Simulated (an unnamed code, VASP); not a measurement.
## Two plane-wave programs on PbF2

```
CELL_PARAMETERS angstrom
0.00000 3.04240 3.04240
3.04240 0.00000 3.04240
3.04240 3.04240 0.00000
ATOMIC_POSITIONS crystal
Pb 0.00000 0.00000 0.00000
F 0.25000 0.25000 0.25000
F 0.75000 0.75000 0.75000
```

Alike in both runs: task single point; functional PBE; k mesh 6 × 6 × 6; occupations gaussian, width 0.02 eV; no spin polarisation.

```csv
,VASP,unnamed code
version,VASP 6.6.1,unnamed code
potentials or method,"VASP PAW PBE potentials, release 64 (Pb_d, F)","scalar-relativistic, plane waves, PAW"
plane-wave cutoff (eV),600,420
valence electrons in the cell,28,28
```

```csv
,VASP,unnamed code,unnamed code less VASP
gap on the k mesh at the Fermi level (eV),4.39,4.40,+0.005
least direct gap on the mesh (eV),4.55,4.55,+0.002
pressure (GPa),-2.7,-2.5,+0.23
```

Neither program's run includes spin-orbit coupling.

How long it took:

|  | VASP | unnamed code |
| --- | --- | --- |
| wall time | not given | 0.7 s |
| run on | 1 core | 1 thread |
| processor | Intel Xeon 8259CL | not recorded |
| launch command | `mpirun -np 1 vasp_std > vasp.out` | `dft run input.yaml --threads 1 --pin off --max-ram 1228MiB --backend cpu --events-out ev --progress --plain --runs-dir out` |

Each run was timed once on a host shared with other jobs, which can slow it. A time includes anything else that the run computed. The unnamed code was a development build.
